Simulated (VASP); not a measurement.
# Al2O3 (Cmmm) in VASP: notebook

Al2O3 is run at these levels: PBE; tasks: single point, relaxation of cell and atoms.

Program: VASP 6.6.1. These are calculated values, not measurements. Logs are shortened: lines on timing, memory, paths and dates and some standing lists are left out, and cuts for length are marked.

## Step 1: The cell of the first run

Symmetry: Cmmm, No. 65, orthorhombic system. The conventional cell has a = 5.761 Å, b = 6.250 Å, c = 6.206 Å, α = 90.00°, β = 90.00°, γ = 90.00°. Al (site symmetry mm2) has 4 O at 1.75 to 1.80 Å within 2.3 Å. Within 2.4 Å of Al (site symmetry mmm) lie 6 O at 1.82 to 2.16 Å. Al (site symmetry mmm) has 4 O at 1.80 Å within 2.4 Å. O (site symmetry m) has 3 Al at 1.75 to 2.16 Å within 2.3 Å. O (site symmetry m2m) has 3 Al at 1.80 to 1.82 Å within 2.4 Å.

## Step 2: Single point, PBE (atoms taken out)

INCAR

```
ALGO = Normal
EDIFF = 1E-7
ENCUT = 520
GGA = PE
ISIF = 2
ISMEAR = 0
LASPH = T
LCHARG = F
LREAL = F
LWAVE = F
NBANDS = 35
NELM = 60
PREC = Accurate
SIGMA = 0.1
```

KPOINTS

```
k-points
0
Gamma
  4 4 4
```

POSCAR

```
Al2O3
1.0
    3.1249902401     -2.8802765760      0.0000000000
    3.1249902401      2.8802765760      0.0000000000
    0.0000000000      0.0000000000      6.2064615722
Al O
4 6
Direct
    0.0000000000      0.0000000000      0.7998050157
    0.0000000000      0.0000000000      0.2001949843
    0.5000000000      0.5000000000      0.0000000000
    0.5000000000      0.5000000000      0.5000000000
    0.7114997414      0.2885002586      0.7134280669
    0.7114997414      0.2885002586      0.2865719331
    0.2885002586      0.7114997414      0.7134280669
    0.2885002586      0.7114997414      0.2865719331
    0.7917768310      0.7917768310      0.0000000000
    0.2082231690      0.2082231690      0.0000000000
```

Potentials or basis: VASP PAW PBE potentials, release 64 (Al, O).

On the command line:

```bash
$ cat potpaw_PBE.64/Al/POTCAR potpaw_PBE.64/O/POTCAR > POTCAR
$ mpirun -np 1 vasp_std > vasp.out
```

OUTCAR:

```text
EDIFF = 1E-7
   ENCUT = 520
   GGA = PE
   ISIF = 2
   ISMEAR = 0
   LASPH = T
   LREAL = F
   NELM = 60
   PREC = Accurate

 ion  position               nearest neighbor table
   1  0.000  0.000  0.800-   5 1.75   7 1.75   9 1.80  10 1.80   2 2.49   3 3.14   3 3.14   3 3.36
                             3 3.36
   2  0.000  0.000  0.200-   6 1.75   8 1.75   9 1.80  10 1.80   1 2.49   3 3.14   3 3.14   3 3.36
                             3 3.36
   3  0.500  0.500  0.000-   9 1.82  10 1.82   7 2.16   8 2.16   5 2.16   6 2.16   4 3.10   4 3.10
                             1 3.14   2 3.14   1 3.14   2 3.14   1 3.36   2 3.36   1 3.36   2 3.36
   4  0.500  0.500  0.500-   5 1.80   6 1.80   7 1.80   8 1.80   3 3.10   3 3.10
   5  0.711  0.289  0.713-   1 1.75   4 1.80   3 2.16
   6  0.711  0.289  0.287-   2 1.75   4 1.80   3 2.16
   7  0.289  0.711  0.713-   1 1.75   4 1.80   3 2.16
   8  0.289  0.711  0.287-   2 1.75   4 1.80   3 2.16
   9  0.792  0.792  0.000-   1 1.80   2 1.80   3 1.82
  10  0.208  0.208  0.000-   1 1.80   2 1.80   3 1.82

  LATTYP: Found a base centered orthorhombic cell.
 ALAT       =     5.7605531520
 B/A-ratio  =     1.0849618631
 C/A-ratio  =     1.0774072226

  Lattice vectors:

 A1 = (  -3.1249902401,  -2.8802765760,   0.0000000000)
 A2 = (   3.1249902401,  -2.8802765760,   0.0000000000)
 A3 = (   0.0000000000,   0.0000000000,   6.2064615722)

Analysis of symmetry for initial positions (statically):
=====================================================================
 Subroutine PRICEL returns:
 Original cell was already a primitive cell.

 Routine SETGRP: Setting up the symmetry group for a
 base centered orthorhombic supercell.

 Subroutine GETGRP returns: Found  8 space group operations
 (whereof  8 operations were pure point group operations)
 out of a pool of  8 trial point group operations.

The static configuration has the point symmetry D_2h.

Analysis of symmetry for dynamics (positions and initial velocities):
=====================================================================
 Subroutine PRICEL returns:
 Original cell was already a primitive cell.

 Routine SETGRP: Setting up the symmetry group for a
 base centered orthorhombic supercell.

 Subroutine GETGRP returns: Found  8 space group operations
 (whereof  8 operations were pure point group operations)
 out of a pool of  8 trial point group operations.

The dynamic configuration has the point symmetry D_2h.
[... 117 lines left out ...]
   ISIF   =      2    stress and relaxation
   ISYM   =      2    0-nonsym 1-usesym 2-fastsym
   POTIM  = 0.5000    time-step for ionic-motion
   TEBEG  =    0.0;   TEEND  =   0.0 temperature during run
   PSTRESS=    0.0 pullay stress
   NELECT =      48.0000    total number of electrons
   NUPDOWN=      -1.0000    fix difference up-down
   EMIN   =  10.00;   EMAX   =-10.00  energy-range for DOS
   EFERMI =   0.00;   METHOD = LEGACY
   ISMEAR =     0;   SIGMA  =   0.10  broadening in eV -4-tet -1-fermi 0-gaus
   EFERMI_NEDOS =   21; number of points for ismear=-14 and -15
   IALGO  =     38    algorithm
   IMIX   =      4    mixing-type and parameters
     AMIX     =   0.40;   BMIX     =  1.00
     AMIX_MAG =   1.60;   BMIX_MAG =  1.00
  volume/ion in A,a.u.               =      11.17        75.40
  Fermi-wavevector in a.u.,A,eV,Ry     =   1.235292  2.334363 20.761758  1.525946
  Thomas-Fermi vector in A             =   2.369947
   LORBIT       =      0    0 simple, 1 ext, 2 COOP (PROOUT), +10 PAW based schemes
   GGA     = PE    functional components
   LHFCALC =     F    Hartree Fock is set to
   AEXX    =    0.0000 exact exchange contribution
   IVDW    =     0    specifies the selected vdW correction
   LEPSILON=     F    determine dielectric tensor
   LRPA    =     F    only Hartree local field effects (RPA)
 non-spin polarized calculation
 Gauss-broadening in eV      SIGMA  =   0.10
  energy-cutoff  :      520.00
  volume of cell :      111.73
 maximum number of plane-waves:      3042
   NGX = 15   NGY = 15   NGZ = 23

 number of electron      48.0000011 magnetization

 Free energy of the ion-electron system (eV)
  ---------------------------------------------------
  ext. energy  EPLUGINS =         0.00000000
  ---------------------------------------------------
  free energy    TOTEN  =       -70.94854472 eV

  energy without entropy =      -70.94854472  energy(sigma->0) =      -70.94854472

 E-fermi :   4.2661     XC(G=0): -10.1303

 val. band max:        3.7436023390   @ k =   0.2500   0.2500   0.5000
 cond. band min:       6.1237827196   @ k =   0.0000   0.0000   0.0000
 fundamental gap:      2.3801803806
 Fermi energy:         4.2660910265

 k-point     1 :       0.0000    0.0000    0.0000
  band No.  band energies     occupation
      1     -14.7845      2.00000
      2     -13.4876      2.00000
      3     -13.2264      2.00000
      4     -12.8940      2.00000
      5     -12.8846      2.00000
      6     -12.4970      2.00000
[... 787 lines left out ...]
     34      15.2225      0.00000
     35      16.1844      0.00000

------------------------ aborting loop because EDIFF is reached ----------------------------------------

  FORCE on cell =-STRESS in cart. coord.  units (eV):
  Direction    XX          YY          ZZ          XY          YZ          ZX
  --------------------------------------------------------------------------------------
  -------------------------------------------------------------------------------------
  Total       -0.1042153      0.0188628      0.0462739      0.0000000      0.0000000      0.0000000
  in kB       -1.4944634      0.2704949      0.6635751      0.0000000      0.0000000      0.0000000
  external PRESSURE =      -0.1867978 kB  Pullay stress =       0.0000000 kB

 VOLUME and BASIS-vectors are now :
 -----------------------------------------------------------------------------
  energy-cutoff  :      520.00
  volume of cell :      111.73
      direct lattice vectors                 reciprocal lattice vectors
     3.124990240 -2.880276576  0.000000000     0.160000500 -0.173594440  0.000000000
     3.124990240  2.880276576  0.000000000     0.160000500  0.173594440  0.000000000
     0.000000000  0.000000000  6.206461572     0.000000000  0.000000000  0.161122403

 POSITION                                       TOTAL-FORCE (eV/Angst)
 -----------------------------------------------------------------------------------
      0.00000      0.00000      4.96396         0.000000      0.000000      0.005748
      0.00000      0.00000      1.24250         0.000000      0.000000     -0.005748
      3.12499      0.00000      0.00000         0.000000      0.000000      0.000000
      3.12499      0.00000      3.10323         0.000000      0.000000      0.000000
      3.12499     -1.21836      4.42786         0.000000      0.006351     -0.009660
      3.12499     -1.21836      1.77860         0.000000      0.006351      0.009660
      3.12499      1.21836      4.42786         0.000000     -0.006351     -0.009660
      3.12499      1.21836      1.77860         0.000000     -0.006351      0.009660
      4.94859      0.00000      0.00000        -0.020608      0.000000     -0.000000
      1.30139      0.00000      0.00000         0.020608      0.000000      0.000000
 -----------------------------------------------------------------------------------
    total drift:                               -0.000000     -0.000000     -0.000000

  FREE ENERGIE OF THE ION-ELECTRON SYSTEM (eV)
  ---------------------------------------------------
  free  energy   TOTEN  =       -70.9485447173 eV

  energy  without entropy=      -70.9485447173  energy(sigma->0) =      -70.94854472
```

OSZICAR:

```text
N       E                     dE             d eps       ncg     rms          rms(c)
DAV:   1     0.236127347003E+03    0.23613E+03   -0.24189E+04  1470   0.126E+03
DAV:   2    -0.648689835497E+02   -0.30100E+03   -0.28517E+03  1913   0.275E+02
DAV:   3    -0.826063415438E+02   -0.17737E+02   -0.17623E+02  1838   0.691E+01
DAV:   4    -0.827690498171E+02   -0.16271E+00   -0.16260E+00  1764   0.760E+00
DAV:   5    -0.827711418997E+02   -0.20921E-02   -0.20918E-02  1814   0.863E-01    0.197E+01
DAV:   6    -0.712622675127E+02    0.11509E+02   -0.40810E+01  1703   0.328E+01    0.722E+00
DAV:   7    -0.710569791128E+02    0.20529E+00   -0.82060E-01  1756   0.561E+00    0.372E+00
DAV:   8    -0.709470622470E+02    0.10992E+00   -0.18963E-01  1822   0.314E+00    0.103E+00
DAV:   9    -0.709464070565E+02    0.65519E-03   -0.28674E-02  1820   0.103E+00    0.351E-01
DAV:  10    -0.709478717297E+02   -0.14647E-02   -0.12585E-03  1589   0.231E-01    0.166E-01
DAV:  11    -0.709484916524E+02   -0.61992E-03   -0.62233E-04  1590   0.148E-01    0.289E-02
DAV:  12    -0.709485395355E+02   -0.47883E-04   -0.75720E-05  1616   0.454E-02    0.819E-03
DAV:  13    -0.709485439592E+02   -0.44237E-05   -0.71423E-06  1673   0.145E-02    0.311E-03
DAV:  14    -0.709485446909E+02   -0.73176E-06   -0.11750E-06  1626   0.600E-03    0.138E-03
DAV:  15    -0.709485447173E+02   -0.26425E-07   -0.81598E-08  1292   0.203E-03
   1 F= -.70948545E+02 E0= -.70948545E+02  d E =-.245704E-14
```

Run time: 72 s. Hardware: 1 thread of Oxide Virtual Turin-like, shared host; peak memory 0.19 GiB.

Results:

* Free energy: -70.9485 eV
* Pressure: 0.0 GPa
* Largest force: 0.021 eV/Å
* Band gap on the k mesh: 2.38 eV (least direct gap 2.85 eV)

Forces in eV/Å, atoms in the order of the input:
```
Al   0.000  0.000  0.006
Al   0.000  0.000 -0.006
Al   0.000  0.000  0.000
Al   0.000  0.000  0.000
O    0.000  0.006 -0.010
O    0.000  0.006  0.010
O    0.000 -0.006 -0.010
O    0.000 -0.006  0.010
O   -0.021  0.000  0.000
O    0.021  0.000  0.000
```

Stress tensor (GPa, compression positive):
```
-0.15  0.00  0.00
 0.00  0.03  0.00
 0.00  0.00  0.07
```

Levels at points of the mesh, in eV from the valence-band top:
```
           k point  band 20  band 21  band 22  band 23  band 24  band 25  band 26  band 27  band 28  band 29
(0.00, 0.00, 0.00)    -1.04    -0.94    -0.85    -0.83    -0.47     2.38     4.64     6.18     7.16     7.37
(0.50, 0.00, 0.00)    -1.27    -0.97    -0.96    -0.67    -0.46     4.55     4.89     7.37     7.94     8.86
(0.50, 0.50, 0.00)    -0.89    -0.79    -0.71    -0.25    -0.15     4.39     5.79     6.97     8.27     8.50
(0.00, 0.00, 0.50)    -1.42    -1.35    -0.58    -0.39    -0.38     3.51     5.22     5.54     6.99     7.76
(0.50, 0.00, 0.50)    -1.49    -1.15    -0.91    -0.49    -0.28     4.77     5.24     7.71     7.79     8.76
(0.50, 0.50, 0.50)    -1.45    -0.59    -0.47    -0.32    -0.07     4.59     5.87     7.52     7.58     8.41
```

Caveat: the cell differs from its parent crystal (atoms taken out). A k mesh can miss the band edges.

(Part 1 of 2 ends here.)

The gap in the log of VASP goes by the Fermi energy; the results here count the filled bands.